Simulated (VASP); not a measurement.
Wanted: the native input for a VASP 6.6.1 run.

```yaml
Task: single point
Functional: PBE
Dispersion: D3(BJ)
Potentials_or_basis: VASP PAW PBE potentials, release 64 (In_d, Sb)
Cutoff: 400 eV
k_mesh: 6 × 6 × 1
Occupations: gaussian, width 0.05 eV
Spin: no spin polarisation
Dipole_correction: yes
Further_INCAR_settings: ALGO = Normal; EDIFF = 1e-06; NBANDS = 26; NELMDL = -8
```

The structure of InSb lies in POSCAR:

```
InSb
1.0
    4.6453219063      0.0000000000      0.0000000000
   -2.3226609532      4.0229667796      0.0000000000
    0.0000000000      0.0000000000     19.0491162848
In Sb
2 2
Direct
    0.3333333333      0.6666666667      0.2768925374
    0.6666666667      0.3333333333      0.5285870554
    0.6666666667      0.3333333333      0.2362314310
    1.0000000000      0.0000000000      0.4879259491
```

One way to write it, as run:

INCAR

```
SYSTEM = InSb
ALGO = Normal
DIPOL = 0.5 0.5 0.382
EDIFF = 1E-6
ENCUT = 400
GGA = PE
GGA_COMPAT = .False.
IDIPOL = 3
ISIF = 2
ISMEAR = 0
IVDW = 12
LASPH = .True.
LCHARG = .False.
LDIPOL = .True.
LREAL = .False.
LWAVE = .False.
NBANDS = 26
NELM = 120
NELMDL = -8
PREC = Accurate
SIGMA = 0.05
```

KPOINTS

```
k-points
0
Gamma
  6 6 1
  0 0 0
```

Potentials or basis: VASP PAW PBE potentials, release 64 (In_d, Sb).

Run with:

```console
$ cat potpaw_PBE.64/In_d/POTCAR potpaw_PBE.64/Sb/POTCAR > POTCAR
$ mpirun -np 1 vasp_std > vasp.out
```

Results of the run:

```json
{"Largest force": "0.138 eV/Å", "Band gap on the k mesh": "0.24 eV, direct", "Dispersion energy per atom": "-0.189 eV"}
```

Caveat: spin-orbit coupling is left out, which moves the levels of the heavy elements.

Wall time 64 s on 1 thread of Intel(R) Xeon(R) Platinum 8559C (Emerald Rapids), on a shared host, peak memory 0.33 GiB.
